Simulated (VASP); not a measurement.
# HfMo14 (a cell with a defect) in VASP: further runs

Runs on HfMo14 (a cell with a defect). Level: PBE. Tasks: single point.

All numbers are computed with VASP 6.6.1; they aren't measurements. Logs are shortened: lines on timing, memory, paths and dates and some standing lists are left out, and cuts for length are marked.

## Step 1: The cell of the first run

The cell holds a defect, 15 atoms: a = 6.323 Å, b = 6.323 Å, c = 6.323 Å, α = 90.00°, β = 90.00°, γ = 90.00°.

## Step 2: Single point, PBE

The input, INCAR:

```
  PREC = Accurate
  ENCUT = 400
  EDIFF = 1E-6
  ISMEAR = 1
  SIGMA = 0.1
  LREAL = False
  LASPH = True
  NELM = 120
  ALGO = Normal
  ISIF = 2
  LWAVE = False
  LCHARG = False
  GGA = PE
  NBANDS = 116
  GGA_COMPAT = False
```

The input, KPOINTS:

```
regular mesh
0
Gamma
  3 3 3
```

The input, POSCAR:

```
HfMo14
1.0
    6.3226243300      0.0000000000      0.0000000000
    0.0000000000      6.3226243300      0.0000000000
    0.0000000000      0.0000000000      6.3226243300
Mo Hf
14 1
Direct
   -0.0019004767     -0.0015846268     -0.0023767030
   -0.0022759537     -0.0019664303      0.5017709157
    0.2466225919      0.2469955383      0.7572293956
   -0.0022487498      0.5025587215     -0.0027170680
    0.2466148420      0.7579688038      0.2461296004
   -0.0148564892      0.5054192426      0.5047111505
    0.2524651026      0.7418334152      0.7410506706
    0.5022390758     -0.0019986954     -0.0026811651
    0.7576675048      0.2469765589      0.2461466819
    0.5051617546     -0.0145320986      0.5047027679
    0.7415090246      0.2527709882      0.7410416554
    0.5051404027      0.5054238293     -0.0153214860
    0.7415153511      0.7418191806      0.2520160802
    0.7512277738      0.7515785775      0.7507741647
    0.2720984057      0.2723889496      0.2716493833
```

Potentials or basis: VASP PAW PBE potentials, release 64 (Mo_sv, Hf_pv).

Started as:

```sh
> cat potpaw_PBE.64/Mo_sv/POTCAR potpaw_PBE.64/Hf_pv/POTCAR > POTCAR
> mpirun -np 1 vasp_std > vasp.out
```

OUTCAR:

```text
PREC = Accurate
   ENCUT = 400
   EDIFF = 1E-6
   ISMEAR = 1
   LREAL = False
   LASPH = True
   NELM = 120
   ISIF = 2
   GGA = PE

 ion  position               nearest neighbor table
   1  0.998  0.998  0.998-   5 2.69   3 2.69   9 2.69  14 2.70   7 2.80  11 2.80  13 2.80  15 3.00
                             2 3.14   4 3.14   8 3.14   8 3.19   4 3.19   2 3.19
   2  0.998  0.998  0.502-  14 2.71   5 2.72   9 2.72   7 2.74  11 2.74   3 2.75  13 2.78  15 2.85
                            10 3.12   6 3.12   1 3.14   1 3.19   6 3.21  10 3.21
   3  0.247  0.247  0.757-   1 2.69   4 2.72   8 2.72  12 2.72   2 2.75   6 2.82  10 2.82  15 3.08
                             7 3.13  11 3.13  11 3.20   7 3.20  15 3.26
   4  0.998  0.503  0.997-  14 2.71   3 2.72   9 2.72   7 2.74  13 2.74   5 2.75  11 2.78  15 2.85
                             6 3.12  12 3.12   1 3.14   1 3.19  12 3.21   6 3.21
   5  0.247  0.758  0.246-   1 2.69   8 2.72   2 2.72  10 2.72   4 2.75  12 2.82   6 2.82  15 3.08
                            13 3.13   7 3.13   7 3.20  13 3.20  15 3.26
   6  0.985  0.505  0.505-  14 2.65  11 2.68  13 2.68   7 2.71   9 2.72  15 2.76   3 2.82   5 2.82
                             4 3.12   2 3.12   2 3.21   4 3.21
   7  0.252  0.742  0.741-  10 2.68  12 2.68   6 2.71   2 2.74   4 2.74   8 2.78   1 2.80   3 3.13
                             5 3.13  14 3.15  14 3.17   5 3.20   3 3.20
   8  0.502  0.998  0.997-  14 2.71   5 2.72   3 2.72  13 2.74  11 2.74   9 2.75   7 2.78  15 2.85
                            12 3.12  10 3.12   1 3.14   1 3.19  10 3.21  12 3.21
   9  0.758  0.247  0.246-   1 2.69   4 2.72   2 2.72   6 2.72   8 2.75  12 2.82  10 2.82  15 3.08
                            13 3.13  11 3.13  11 3.20  13 3.20  15 3.26
  10  0.505  0.985  0.505-  14 2.65   7 2.68  13 2.68  11 2.71   5 2.72  15 2.76   9 2.82   3 2.82
                             2 3.12   8 3.12   8 3.21   2 3.21
  11  0.742  0.253  0.741-   6 2.68  12 2.68  10 2.71   2 2.74   8 2.74   4 2.78   1 2.80   3 3.13
                             9 3.13  14 3.15  14 3.17   9 3.20   3 3.20
  12  0.505  0.505  0.985-  14 2.65  11 2.68   7 2.68  13 2.71   3 2.72  15 2.76   9 2.82   5 2.82
                             8 3.12   4 3.12   4 3.21   8 3.21
  13  0.742  0.742  0.252-  10 2.68   6 2.68  12 2.71   8 2.74   4 2.74   2 2.78   1 2.80   9 3.13
                             5 3.13  14 3.15  14 3.17   5 3.20   9 3.20
  14  0.751  0.752  0.751-  10 2.65   6 2.65  12 2.65   1 2.70   2 2.71   8 2.71   4 2.71  13 3.15
                             7 3.15  11 3.15  11 3.17   7 3.17  13 3.17
  15  0.272  0.272  0.272-  10 2.76   6 2.76  12 2.76   2 2.85   8 2.85   4 2.85   1 3.00   9 3.08
                             3 3.08   5 3.08   3 3.26   5 3.26   9 3.26

  LATTYP: Found a simple cubic cell.
 ALAT       =     6.3226243300

  Lattice vectors:

 A1 = (   6.3226243300,   0.0000000000,   0.0000000000)
 A2 = (   0.0000000000,   6.3226243300,   0.0000000000)
 A3 = (   0.0000000000,   0.0000000000,   6.3226243300)

Analysis of symmetry for initial positions (statically):
=====================================================================
 Subroutine PRICEL returns:
 Original cell was already a primitive cell.

 Routine SETGRP: Setting up the symmetry group for a
 simple cubic supercell.

 Subroutine GETGRP returns: Found  1 space group operations
 (whereof  1 operations were pure point group operations)
 out of a pool of 48 trial point group operations.

The static configuration has the point symmetry C_1 .

Analysis of symmetry for dynamics (positions and initial velocities):
=====================================================================
 Subroutine PRICEL returns:
 Original cell was already a primitive cell.

 Routine SETGRP: Setting up the symmetry group for a
 simple cubic supercell.

 Subroutine GETGRP returns: Found  1 space group operations
 (whereof  1 operations were pure point group operations)
 out of a pool of 48 trial point group operations.

The dynamic configuration has the point symmetry C_1 .

 Subroutine INISYM returns: Found  1 space group operations
 (whereof  1 operations are pure point group operations),
 and found     1 'primitive' translations

----------------------------------------------------------------------------------------

                                     Primitive cell

  volume of cell :     252.7506

[... 68 lines left out ...]

 Following reciprocal coordinates:
            Coordinates               Weight
  0.000000  0.000000  0.000000      1.000000
  0.333333  0.000000  0.000000      2.000000
  0.000000  0.333333  0.000000      2.000000
  0.000000  0.000000  0.333333      2.000000
  0.333333  0.333333  0.000000      2.000000
  0.000000  0.333333  0.333333      2.000000
  0.333333  0.000000  0.333333      2.000000
 -0.333333  0.333333  0.000000      2.000000
 -0.333333  0.000000  0.333333      2.000000
  0.000000 -0.333333  0.333333      2.000000
  0.333333  0.333333  0.333333      2.000000
 -0.333333  0.333333  0.333333      2.000000
 -0.333333 -0.333333  0.333333      2.000000
  0.333333 -0.333333  0.333333      2.000000
   k-points           NKPTS =     14   k-points in BZ     NKDIM =     14   number of bands    NBANDS=    116
   number of dos      NEDOS =    301   number of ions     NIONS =     15
   total plane-waves  NPLWV =  74088
   dimension x,y,z NGX =    42 NGY =   42 NGZ =   42
   dimension x,y,z NGXF=    84 NGYF=   84 NGZF=   84
   ions per type =              14   1
   NGX,Y,Z   is equivalent  to a cutoff of  11.04, 11.04, 11.04 a.u.
   NGXF,Y,Z  is equivalent  to a cutoff of  22.09, 22.09, 22.09 a.u.
 SYSTEM =  unknown system
   PREC   = accura    normal or accurate (medium, high low for compatibility)
   ISTART =      0    job   : 0-new  1-cont  2-samecut
   ICHARG =      2    charge: 1-file 2-atom 10-const
   ISPIN  =      1    spin polarized calculation?
   LNONCOLLINEAR =      F non collinear calculations
   LSORBIT =      F    spin-orbit coupling
   LASPH  =      T    aspherical Exc in radial PAW
   ENCUT  =  400.0 eV  29.40 Ry    5.42 a.u.  10.31 10.31 10.31*2*pi/ulx,y,z
   NELM   =    120;   NELMIN=  2; NELMDL= -5     # of ELM steps
   EDIFF  = 0.1E-05   stopping-criterion for ELM
   LREAL  =      F    real-space projection
   EDIFFG = 0.1E-04   stopping-criterion for IOM
   NSW    =      0    number of steps for IOM
   IBRION =     -1    ionic relax: 0-MD 1-quasi-New 2-CG
   NFREE  =      0    steps in history (QN), initial steepest desc. (CG)
   ISIF   =      2    stress and relaxation
   ISYM   =      2    0-nonsym 1-usesym 2-fastsym
   POTIM  = 0.5000    time-step for ionic-motion
   TEBEG  =    0.0;   TEEND  =   0.0 temperature during run
   PSTRESS=    0.0 pullay stress
   NELECT =     206.0000    total number of electrons
   NUPDOWN=      -1.0000    fix difference up-down
   EMIN   =  10.00;   EMAX   =-10.00  energy-range for DOS
   EFERMI =   0.00;   METHOD = LEGACY
   ISMEAR =     1;   SIGMA  =   0.10  broadening in eV -4-tet -1-fermi 0-gaus
   EFERMI_NEDOS =   21; number of points for ismear=-14 and -15
   IALGO  =     38    algorithm
   IMIX   =      4    mixing-type and parameters
     AMIX     =   0.40;   BMIX     =  1.00
     AMIX_MAG =   1.60;   BMIX_MAG =  1.00
  volume/ion in A,a.u.               =      16.85       113.71
  Fermi-wavevector in a.u.,A,eV,Ry     =   1.529208  2.889784 31.816907  2.338477
  Thomas-Fermi vector in A             =   2.636861
   LORBIT       =      0    0 simple, 1 ext, 2 COOP (PROOUT), +10 PAW based schemes
   GGA     = PE    functional components
   LHFCALC =     F    Hartree Fock is set to
   AEXX    =    0.0000 exact exchange contribution
   IVDW    =     0    specifies the selected vdW correction
   LEPSILON=     F    determine dielectric tensor
   LRPA    =     F    only Hartree local field effects (RPA)
 non-spin polarized calculation
 Methfessel and Paxton  Order N= 1 SIGMA  =   0.10
  energy-cutoff  :      400.00
  volume of cell :      252.75
 maximum number of plane-waves:      4625
 NGX is ok and might be reduce to    42
   NGX = 21   NGY = 21   NGZ = 21

 number of electron     206.0000004 magnetization

 Free energy of the ion-electron system (eV)
  ---------------------------------------------------
  ext. energy  EPLUGINS =         0.00000000
  ---------------------------------------------------
  free energy    TOTEN  =      -160.33358331 eV

  energy without entropy =     -160.32503949  energy(sigma->0) =     -160.33073537

 E-fermi :  10.8399     XC(G=0): -12.8718

 val. band max:       10.7865139588   @ k =   0.0000   0.0000   0.0000
 cond. band min:      10.8459222445   @ k =  -0.3333   0.0000   0.3333
 fundamental gap:      0.0594082858
 Fermi energy:        10.8399254965

 k-point     1 :       0.0000    0.0000    0.0000
  band No.  band energies     occupation
      1     -50.0954      2.00000
      2     -49.9584      2.00000
      3     -49.9583      2.00000
      4     -49.9340      2.00000
      5     -49.9093      2.00000
      6     -49.8918      2.00000
[... 1641 lines left out ...]
    114      12.6237     -0.00000
    115      12.6902     -0.00000
 [bands above 115 left out]

------------------------ aborting loop because EDIFF is reached ----------------------------------------

  FORCE on cell =-STRESS in cart. coord.  units (eV):
  Direction    XX          YY          ZZ          XY          YZ          ZX
  --------------------------------------------------------------------------------------
  -------------------------------------------------------------------------------------
  Total       -2.5535560     -2.5539922     -2.5543092     -2.1650068     -2.1678076     -2.1652933
  in kB      -16.1869053    -16.1896706    -16.1916800    -13.7239050    -13.7416592    -13.7257214
  external PRESSURE =     -16.1894187 kB  Pullay stress =       0.0000000 kB

 VOLUME and BASIS-vectors are now :
 -----------------------------------------------------------------------------
  energy-cutoff  :      400.00
  volume of cell :      252.75
      direct lattice vectors                 reciprocal lattice vectors
     6.322624330  0.000000000  0.000000000     0.158162173  0.000000000  0.000000000
     0.000000000  6.322624330  0.000000000     0.000000000  0.158162173  0.000000000
     0.000000000  0.000000000  6.322624330     0.000000000  0.000000000  0.158162173

 POSITION                                       TOTAL-FORCE (eV/Angst)
 -----------------------------------------------------------------------------------
      6.31061      6.31261      6.30760         0.011480      0.011692      0.012359
      6.30823      6.31019      3.17251         0.019608      0.017853     -0.010925
      1.55930      1.56166      4.78768         0.006094      0.003200     -0.018435
      6.30841      3.17749      6.30545         0.017401     -0.011473      0.018973
      1.55925      4.79235      1.55618         0.005686     -0.016671      0.007625
      6.22869      3.19558      3.19110         0.019389     -0.017826     -0.021346
      1.59624      4.69033      4.68538         0.002365     -0.001543     -0.002125
      3.17547      6.30999      6.30567        -0.011356      0.020471      0.015990
      4.79045      1.56154      1.55629        -0.016911      0.004372      0.006028
      3.19395      6.23074      3.19105        -0.022160      0.018875     -0.019741
      4.68828      1.59818      4.68533        -0.001878      0.002725     -0.001038
      3.19381      3.19561      6.22575        -0.019033     -0.019413      0.019582
      4.68832      4.69024      1.59340        -0.001676     -0.001435      0.002189
      4.74973      4.75195      4.74686        -0.006963     -0.009052     -0.007381
      1.72038      1.72221      1.71754        -0.002044     -0.001775     -0.001756
 -----------------------------------------------------------------------------------
    total drift:                                0.000248     -0.000051      0.000365

  FREE ENERGIE OF THE ION-ELECTRON SYSTEM (eV)
  ---------------------------------------------------
  free  energy   TOTEN  =      -160.3335833106 eV

  energy  without entropy=     -160.3250394944  energy(sigma->0) =     -160.33073537
```

Run time: 7.2 min. Hardware: 1 thread of Intel Xeon Platinum 8259CL at 2.50GHz (Skylake/Cascade Lake), shared host; peak memory 0.37 GiB.

What came out:

| Quantity | Value |
| --- | --- |
| Free energy | -160.3336 eV |
| Pressure | -1.6 GPa |
| Largest force | 0.035 eV/Å |
| Band gap on the k mesh | zero (bands 103 and 104 overlap by 0.81 eV) |

Forces on the atoms (eV/Å):
```
Mo   0.011  0.012  0.012
Mo   0.020  0.018 -0.011
Mo   0.006  0.003 -0.018
Mo   0.017 -0.011  0.019
Mo   0.006 -0.017  0.008
Mo   0.019 -0.018 -0.021
Mo   0.002 -0.002 -0.002
Mo  -0.011  0.020  0.016
Mo  -0.017  0.004  0.006
Mo  -0.022  0.019 -0.020
Mo  -0.002  0.003 -0.001
Mo  -0.019 -0.019  0.020
Mo  -0.002 -0.001  0.002
Mo  -0.007 -0.009 -0.007
Hf  -0.002 -0.002 -0.002
```

Stress tensor (GPa, compression positive):
```
-1.62 -1.37 -1.37
-1.37 -1.62 -1.37
-1.37 -1.37 -1.62
```

Levels at points of the mesh, in eV from the Fermi level:
| k point | band 100 | band 101 | band 102 | band 103 | band 104 | band 105 | band 106 | band 107 |
| --- | --- | --- | --- | --- | --- | --- | --- | --- |
| (0.00, 0.00, 0.00) | -0.12 | -0.05 | 0.17 | 0.21 | 0.21 | 0.69 | 0.70 | 0.96 |

Caveat: spin-orbit coupling is left out, which moves the levels of the heavy elements.

(Part 1 of 2 ends here.)

The gap in the log of VASP goes by the Fermi energy; the results here count the filled bands.